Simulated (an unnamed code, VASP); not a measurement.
# Two plane-wave programs on CuH2

```
Cu H
1.0
     4.78383    0.00000    0.00000
     0.00000    4.78758    0.00000
     0.00000    0.00000    2.39354
Cu H
2 4
Direct
  0.00000 0.00000 0.00000
  0.50000 0.50000 0.50000
  0.66527 0.66491 0.00000
  0.83473 0.16491 0.50000
  0.16527 0.83509 0.50000
  0.33473 0.33509 0.00000
```

Change from the starting cell: ordered vacancies on the cation sites of nickel arsenide (Pnnm, No. 58).

Alike in both runs: functional PBE; k mesh 8 × 8 × 16; occupations gaussian, width 0.1 eV; no spin polarisation.

The unnamed code relaxed the structure, and its values are those at the end. VASP's run is a single point on that final structure, the one shown.

|  | VASP | unnamed code |
| --- | --- | --- |
| version | VASP 6.6.1 | unnamed code |
| potentials or method | VASP PAW PBE potentials, release 64 (Cu, H) | scalar-relativistic, plane waves, PAW |
| plane-wave cutoff (eV) | 520 | 420 |
| valence electrons in the cell | 26 | 42 |

VASP gave:

| Property | Result |
| --- | --- |
| gap on the k mesh at the Fermi level (eV) | none |
| pressure (GPa) | 0.1 |
| rms of the force components (eV/Å) | 0.007 |

Problem. What did the unnamed code give for the same quantities?

Solution. gap on the k mesh at the Fermi level (eV): none; pressure (GPa): 0.0; rms of the force components (eV/Å): 0.000.

A gap of «none» marks a metal or a gap that the smearing closes. VASP's potentials hold 26 valence electrons a cell and the unnamed code's 42, so a difference there can come from the potentials and not from the codes.

Cost of the runs:

- unnamed code: 206 s of wall time on 1 thread of an Intel Xeon at 2.7 GHz, started by `dft run input.yaml --threads 1 --pin off --max-ram 2560MiB --backend cpu --events-out ev --progress --plain --runs-dir out`.

Each run was timed once on a shared host, so it is rough. The unnamed code's time covers its whole relaxation, of 13 steps. The unnamed code was a development build. These times show the scale of the cost.
